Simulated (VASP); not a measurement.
# N (Fm-3m) in VASP: single point with PBE

Aim: the single point of N with PBE.

All numbers are computed with VASP 6.6.1; they aren't measurements. Logs are shortened: lines on timing, memory, paths and dates and some standing lists are left out, and cuts for length are marked.

### Step 1. The cell of the first run

Symmetry: Fm-3m, No. 225, cubic system. Conventional cell: a = 3.121 Å, b = 3.121 Å, c = 3.121 Å, α = 90.00°, β = 90.00°, γ = 90.00°. N (site symmetry m-3m) has 12 N at 2.21 Å within 2.9 Å.

### Step 2. Single point, PBE

The input, INCAR:

```
PREC = Accurate
ENCUT = 520
EDIFF = 1E-7
ISMEAR = -1
SIGMA = 0.05
LREAL = F
LASPH = T
NELM = 100
ALGO = Normal
ISIF = 2
LWAVE = F
LCHARG = T
GGA = PE
LELF = T
LVHAR = T
NBANDS = 8
```

The input, KPOINTS:

```
Automatic mesh
0
Gamma
  20 20 20
```

The input, POSCAR:

```
N
1.0
    0.0000000000      1.5605616460      1.5605616460
    1.5605616460      0.0000000000      1.5605616460
    1.5605616460      1.5605616460      0.0000000000
N
1
Direct
    0.0000000000      0.0000000000      0.0000000000
```

Potentials or basis: VASP PAW PBE potentials, release 64 (N).

On the command line:

```console
cat potpaw_PBE.64/N/POTCAR > POTCAR
mpirun -np 1 vasp_std > vasp.out
```

OUTCAR:

```text
PREC = Accurate
   ENCUT = 520
   EDIFF = 1E-7
   ISMEAR = -1
   LREAL = F
   LASPH = T
   NELM = 100
   ISIF = 2
   GGA = PE

 ion  position               nearest neighbor table
   1  0.000  0.000  0.000-

  LATTYP: Found a face centered cubic cell.
 ALAT       =     3.1211232920

  Lattice vectors:

 A1 = (   0.0000000000,   1.5605616460,   1.5605616460)
 A2 = (   1.5605616460,   0.0000000000,   1.5605616460)
 A3 = (   1.5605616460,   1.5605616460,   0.0000000000)

Analysis of symmetry for initial positions (statically):
=====================================================================
 Subroutine PRICEL returns:
 Original cell was already a primitive cell.

 Routine SETGRP: Setting up the symmetry group for a
 face centered cubic supercell.

 Subroutine GETGRP returns: Found 48 space group operations
 (whereof 48 operations were pure point group operations)
 out of a pool of 48 trial point group operations.

The static configuration has the point symmetry O_h .

Analysis of symmetry for dynamics (positions and initial velocities):
=====================================================================
 Subroutine PRICEL returns:
 Original cell was already a primitive cell.

 Routine SETGRP: Setting up the symmetry group for a
 face centered cubic supercell.

 Subroutine GETGRP returns: Found 48 space group operations
 (whereof 48 operations were pure point group operations)
 out of a pool of 48 trial point group operations.

The dynamic configuration has the point symmetry O_h .

 Subroutine INISYM returns: Found 48 space group operations
 (whereof 48 operations are pure point group operations),
 and found     1 'primitive' translations

----------------------------------------------------------------------------------------

                                     Primitive cell

  volume of cell :       7.6010

  direct lattice vectors                    reciprocal lattice vectors
     0.000000000  1.560561646  1.560561646    -0.320397468  0.320397468  0.320397468
     1.560561646  0.000000000  1.560561646     0.320397468 -0.320397468  0.320397468
     1.560561646  1.560561646  0.000000000     0.320397468  0.320397468 -0.320397468

  length of vectors
     2.206967445  2.206967445  2.206967445     0.554944693  0.554944693  0.554944693

  position of ions in fractional coordinates (direct lattice)
     0.000000000  0.000000000  0.000000000

  ion indices of the primitive-cell ions
   primitive index   ion index
                 1           1

----------------------------------------------------------------------------------------

 KPOINTS: Automatic mesh

Automatic generation of k-mesh.
 Grid dimensions read from file:
 generate k-points for:   20   20   20

 Generating k-lattice:

  Cartesian coordinates                     Fractional coordinates (reciprocal lattice)
    -0.016019873  0.016019873  0.016019873     0.050000000  0.000000000  0.000000000
     0.016019873 -0.016019873  0.016019873     0.000000000  0.050000000  0.000000000
     0.016019873  0.016019873 -0.016019873     0.000000000  0.000000000  0.050000000

  Length of vectors
     0.027747235  0.027747235  0.027747235

  Shift w.r.t. Gamma in fractional coordinates (k-lattice)
     0.000000000  0.000000000  0.000000000

 Subroutine IBZKPT returns following result:
 ===========================================

 Found    256 irreducible k-points:

 Following reciprocal coordinates:
            Coordinates               Weight
  0.000000  0.000000  0.000000      1.000000
  0.050000  0.000000  0.000000      8.000000
  0.100000  0.000000  0.000000      8.000000
  0.150000  0.000000  0.000000      8.000000
  0.200000  0.000000  0.000000      8.000000
  0.250000  0.000000  0.000000      8.000000
[... 16 lines left out ...]
 -0.400000  0.050000  0.000000     24.000000
 -0.350000  0.050000  0.000000     24.000000
 [... further k-points ...]
   k-points           NKPTS =    256   k-points in BZ     NKDIM =    256   number of bands    NBANDS=      8
   number of dos      NEDOS =    301   number of ions     NIONS =      1
   total plane-waves  NPLWV =   4096
   dimension x,y,z NGX =    16 NGY =   16 NGZ =   16
   dimension x,y,z NGXF=    32 NGYF=   32 NGZF=   32
   ions per type =               1
   NGX,Y,Z   is equivalent  to a cutoff of  12.05, 12.05, 12.05 a.u.
   NGXF,Y,Z  is equivalent  to a cutoff of  24.10, 24.10, 24.10 a.u.
 SYSTEM =  unknown system
   PREC   = accura    normal or accurate (medium, high low for compatibility)
   ISTART =      0    job   : 0-new  1-cont  2-samecut
   ICHARG =      2    charge: 1-file 2-atom 10-const
   ISPIN  =      1    spin polarized calculation?
   LNONCOLLINEAR =      F non collinear calculations
   LSORBIT =      F    spin-orbit coupling
   LASPH  =      T    aspherical Exc in radial PAW
   ENCUT  =  520.0 eV  38.22 Ry    6.18 a.u.   4.10  4.10  4.10*2*pi/ulx,y,z
   NELM   =    100;   NELMIN=  2; NELMDL= -5     # of ELM steps
   EDIFF  = 0.1E-06   stopping-criterion for ELM
   LREAL  =      F    real-space projection
   EDIFFG = 0.1E-05   stopping-criterion for IOM
   NSW    =      0    number of steps for IOM
   IBRION =     -1    ionic relax: 0-MD 1-quasi-New 2-CG
   NFREE  =      0    steps in history (QN), initial steepest desc. (CG)
   ISIF   =      2    stress and relaxation
   ISYM   =      2    0-nonsym 1-usesym 2-fastsym
   POTIM  = 0.5000    time-step for ionic-motion
   TEBEG  =    0.0;   TEEND  =   0.0 temperature during run
   PSTRESS=    0.0 pullay stress
   NELECT =       5.0000    total number of electrons
   NUPDOWN=      -1.0000    fix difference up-down
   EMIN   =  10.00;   EMAX   =-10.00  energy-range for DOS
   EFERMI =   0.00;   METHOD = LEGACY
   ISMEAR =    -1;   SIGMA  =   0.05  broadening in eV -4-tet -1-fermi 0-gaus
   EFERMI_NEDOS =   21; number of points for ismear=-14 and -15
   IALGO  =     38    algorithm
   IMIX   =      4    mixing-type and parameters
     AMIX     =   0.40;   BMIX     =  1.00
     AMIX_MAG =   1.60;   BMIX_MAG =  1.00
  volume/ion in A,a.u.               =       7.60        51.29
  Fermi-wavevector in a.u.,A,eV,Ry     =   1.423772  2.690540 27.580749  2.027128
  Thomas-Fermi vector in A             =   2.544334
   LORBIT       =      0    0 simple, 1 ext, 2 COOP (PROOUT), +10 PAW based schemes
   GGA     = PE    functional components
   LHFCALC =     F    Hartree Fock is set to
   AEXX    =    0.0000 exact exchange contribution
   IVDW    =     0    specifies the selected vdW correction
   LEPSILON=     F    determine dielectric tensor
   LRPA    =     F    only Hartree local field effects (RPA)
 non-spin polarized calculation
  energy-cutoff  :      520.00
  volume of cell :        7.60
 maximum number of plane-waves:       212
   NGX =  9   NGY =  9   NGZ =  9

 number of electron       5.0000000 magnetization

 Free energy of the ion-electron system (eV)
  ---------------------------------------------------
  ext. energy  EPLUGINS =         0.00000000
  ---------------------------------------------------
  free energy    TOTEN  =        -3.84183903 eV

  energy without entropy =       -3.83584937  energy(sigma->0) =       -3.83884420

 E-fermi :   5.3142     XC(G=0): -12.5758

 val. band max:        5.3011093358   @ k =  -0.4500   0.5000   0.0500
 cond. band min:       5.3243590172   @ k =  -0.2000   0.0500   0.0000
 fundamental gap:      0.0232496814
 Fermi energy:         5.3142134984

 k-point     1 :       0.0000    0.0000    0.0000
  band No.  band energies     occupation
      1     -14.6872      2.00000
      2       9.3028      0.00000
      3       9.3028      0.00000
      4       9.3028      0.00000
      5      28.5842      0.00000
      6      37.1316      0.00000
      7      37.1316      0.00000
      8      37.1316      0.00000

 k-point     2 :       0.0500    0.0000    0.0000
  band No.  band energies     occupation
      1     -14.5968      2.00000
      2       9.0609      0.00000
      3       9.2704      0.00000
      4       9.2704      0.00000
      5      28.6687      0.00000
      6      36.0884      0.00000
      7      37.2470      0.00000
      8      37.2470      0.00000

 k-point     3 :       0.1000    0.0000    0.0000
  band No.  band energies     occupation
      1     -14.3267      2.00000
      2       8.3566      0.00000
      3       9.1774      0.00000
      4       9.1774      0.00000
      5      28.8952      0.00000
      6      34.3427      0.00000
      7      37.5363      0.00000
      8      37.5363      0.00000

 k-point     4 :       0.1500    0.0000    0.0000
  band No.  band energies     occupation
      1     -13.8792      2.00000
      2       7.2531      0.00000
      3       9.0367      0.00000
      4       9.0367      0.00000
      5      29.1734      0.00000
      6      32.8070      0.00000
      7      37.8010      0.00000
      8      37.8010      0.00000

 k-point     5 :       0.2000    0.0000    0.0000
  band No.  band energies     occupation
      1     -13.2599      2.00000
      2       5.8387      0.00006
      3       8.8656      0.00000
      4       8.8656      0.00000
      5      29.3019      0.00000
      6      31.7753      0.00000
      7      37.7216      0.00000
      8      37.7216      0.00000
[... 177 lines left out ...]
 k-point    22 :      -0.4500    0.0500    0.0000
  band No.  band energies     occupation
      1      -8.1516      2.00000
      2      -2.4132      2.00000
      3       7.8786      0.00000
      4       8.1328      0.00000
      5      27.6270      0.00000
      6      31.1929      0.00000
      7      34.8866      0.00000
      8      34.9029      0.00000

 k-point    23 :      -0.4000    0.0500    0.0000
  band No.  band energies     occupation
      1      -8.9969      2.00000
      2      -1.3069      2.00000
      3       7.8795      0.00000
      4       8.2509      0.00000
      5      27.7775      0.00000
      6      31.2898      0.00000
      7      34.9997      0.00000
      8      35.1218      0.00000

 k-point    24 :      -0.3500    0.0500    0.0000
  band No.  band energies     occupation
      1     -10.0711      2.00000
      2       0.2338      2.00000
      3       7.9376      0.00000
      4       8.4067      0.00000
      5      28.0567      0.00000
      6      31.3729      0.00000
      7      35.2357      0.00000
      8      35.5792      0.00000

 [... further k-points ...]

------------------------ aborting loop because EDIFF is reached ----------------------------------------

  FORCE on cell =-STRESS in cart. coord.  units (eV):
  Direction    XX          YY          ZZ          XY          YZ          ZX
  --------------------------------------------------------------------------------------
  -------------------------------------------------------------------------------------
  Total       -0.0104533     -0.0104533     -0.0104533      0.0000000      0.0000000     -0.0000000
  in kB       -2.2033789     -2.2033789     -2.2033789      0.0000000      0.0000000     -0.0000000
  external PRESSURE =      -2.2033789 kB  Pullay stress =       0.0000000 kB

 VOLUME and BASIS-vectors are now :
 -----------------------------------------------------------------------------
  energy-cutoff  :      520.00
  volume of cell :        7.60
      direct lattice vectors                 reciprocal lattice vectors
     0.000000000  1.560561646  1.560561646    -0.320397468  0.320397468  0.320397468
     1.560561646  0.000000000  1.560561646     0.320397468 -0.320397468  0.320397468
     1.560561646  1.560561646  0.000000000     0.320397468  0.320397468 -0.320397468

 POSITION                                       TOTAL-FORCE (eV/Angst)
 -----------------------------------------------------------------------------------
      0.00000      0.00000      0.00000         0.000000      0.000000      0.000000
 -----------------------------------------------------------------------------------
    total drift:                                0.000000      0.000000      0.000000

  FREE ENERGIE OF THE ION-ELECTRON SYSTEM (eV)
  ---------------------------------------------------
  free  energy   TOTEN  =        -3.8418390326 eV

  energy  without entropy=       -3.8358493671  energy(sigma->0) =       -3.83884420
```

Run time: 10 s. Hardware: 1 thread of Intel Xeon 8259CL, shared host; peak memory 0.12 GiB.

Results:

```yaml
Free_energy: -3.8418 eV
Pressure: -0.2 GPa
Band_gap_on_the_k_mesh: zero (an odd number of electrons rules out a gap without spin polarisation)
```
